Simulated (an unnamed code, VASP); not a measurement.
## Al2Pt in VASP and in the unnamed code

The input INCAR:

```
PREC = Accurate ; ENCUT = 500
EDIFF = 1E-7 ; ISMEAR = 0
SIGMA = 0.2 ; LREAL = F
LASPH = T ; NELM = 120
ALGO = Normal ; ISIF = 3
LWAVE = F ; LCHARG = F
GGA = PE ; IBRION = 2
NSW = 36 ; EDIFFG = -0.08
GGA_COMPAT = F ; NELMIN = 4
```

KPOINTS

```
Automatic mesh
0
Gamma
  4 4 3
```

POSCAR

```
Al2Pt
1.0
    4.2464366500      0.0000000000      0.0000000000
   -2.1232183200      3.6775220100      0.0000000000
    0.0000000000      0.0000000000      6.8082970300
Al Pt
4 2
Direct
    0.0000000000      0.0000000000      0.5000000000
    0.3735847400      0.0000000000      0.5000000000
    0.0000000000      0.3735847400      0.5000000000
    0.6264152600      0.6264152600      0.5000000000
    0.0000000000      0.0000000000      0.7786173600
    0.0000000000      0.0000000000      0.2213826400
```

Input for the unnamed code:

```yaml
crystal:
  lattice:
    - [4.24643665, 0.0, 0.0]
    - [-2.12321832, 3.67752201, 0.0]
    - [0.0, 0.0, 6.80829703]
  atoms:
    - { symbol: Al, position: [0.0, 0.0, 0.5] }
    - { symbol: Al, position: [0.37358474, 0.0, 0.5] }
    - { symbol: Al, position: [0.0, 0.37358474, 0.5] }
    - { symbol: Al, position: [0.62641526, 0.62641526, 0.5] }
    - { symbol: Pt, position: [0.0, 0.0, 0.77861736] }
    - { symbol: Pt, position: [0.0, 0.0, 0.22138264] }
basis:
  ecutwfc: 420
kpoints:
  mp_grid: { grid: [4, 4, 3] }
hamiltonian:
  xc: pbe
scf:
  occupations: { method: gaussian, width: 0.2 }
  lower_state_search: "off"
output:
  forces: true
  stress: true
  eigenvalues: true
relax:
  adjacent_minimum: "off"
  f_tol: 0.08
  max_steps: 16
  cell: { stress_tol: 0.8 }
```

Alike in both runs: task relaxation of cell and atoms; functional PBE; k mesh 4 × 4 × 3; occupations gaussian, width 0.2 eV; no spin polarisation.

|  | VASP | unnamed code |
| --- | --- | --- |
| version | VASP 6.6.1 | unnamed code |
| potentials or method | VASP PAW PBE potentials, release 64 (Al, Pt) | scalar-relativistic, plane waves, PAW |
| plane-wave cutoff (eV) | 500 | 420 |
| valence electrons in the cell | 32 | 48 |

VASP gave:

| Quantity | Value |
| --- | --- |
| gap on the k mesh at the Fermi level, each at its own relaxed structure (eV) | none |
| relaxed volume (Å³/atom) | 28.80 |
| relaxed length of the cell vector where the two differ most in proportion (Å) | 5.325 |

**Question.** Estimate the unnamed code's values.

**Answer.** gap on the k mesh at the Fermi level, each at its own relaxed structure (eV): none; relaxed volume (Å³/atom): 28.97; relaxed length of the cell vector where the two differ most in proportion (Å): 5.348.

A gap of «none» marks a metal or a gap that the smearing closes. VASP's potentials hold 32 valence electrons a cell and the unnamed code's 48, so a difference there can come from the potentials and not from the codes.

The k mesh is coarse, so the values compare programs but aren't converged. Neither program's run includes spin-orbit coupling. Noted on VASP's run: the volume moved by over 15 %.

Run times:

- unnamed code: 13 s of wall time on 1 thread of an AMD EPYC 9R45 (Zen 5), started by `dft run input.yaml --threads 1 --pin off --max-ram 2560MiB --backend cpu --events-out ev --progress --plain --runs-dir out`.

Each time is that of a single run on a host shared with other jobs, which can slow it. The unnamed code's time covers its whole relaxation, of 11 steps. The unnamed code was a development build.
